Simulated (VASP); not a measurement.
A run of VASP 6.6.1:

Contents of POSCAR:

```
As
1.0
    3.6055096700      0.0000000000      0.0000000000
   -1.8027548350      3.1224629670      0.0000000000
    0.0000000000      0.0000000000     22.7821770020
As
2
Direct
    0.3333333333      0.6666666667      0.4694698075
    0.6666666667      0.3333333333      0.5305301925
```

The input INCAR.step1:

```
SYSTEM = As
PREC = Accurate ; ENCUT = 440
ISMEAR = 0 ; SIGMA = 0.02
LREAL = .False. ; LASPH = .True.
NELM = 120 ; LDIPOL = .True.
IDIPOL = 3 ; DIPOL = 0.5 0.5 0.500
NBANDS = 12 ; GGA = PE
ALGO = Normal ; EDIFF = 1E-5
LWAVE = .True. ; LCHARG = .False.
GGA_COMPAT = .False. ; NELMDL = -8
```

INCAR.step2

```
SYSTEM = As
PREC = Accurate ; ENCUT = 440
EDIFF = 1E-6 ; ISMEAR = 0
SIGMA = 0.02 ; LREAL = .False.
LASPH = .True. ; NELM = 120
ALGO = Normal ; ISIF = 2
LWAVE = .False. ; LCHARG = .True.
LDIPOL = .True. ; IDIPOL = 3
DIPOL = 0.5 0.5 0.500 ; METAGGA = R2SCAN
LMIXTAU = .True. ; LELF = .True.
LVHAR = .True. ; LVACPOTAV = .True.
NBANDS = 12 ; ISTART = 1
GGA_COMPAT = .False.
```

KPOINTS

```
regular mesh
0
Gamma
  12 12 1
  0 0 0
```

Potentials or basis: VASP PAW PBE potentials, release 64 (As).

Launch:

```console
$ cat potpaw_PBE.64/As/POTCAR > POTCAR
$ cp INCAR.step1 INCAR
$ mpirun -np 1 vasp_std > vasp.out
$ cp INCAR.step2 INCAR
$ mpirun -np 1 vasp_std > vasp.out
```

Hardware: 1 thread of Intel Xeon 8481C, on a shared host.

Task: Estimate the wall time of this run.

Result: Wall time 3.8 min on 1 thread of Intel Xeon 8481C, with other jobs on the host, peak memory 0.39 GiB. Counts: k points 19.
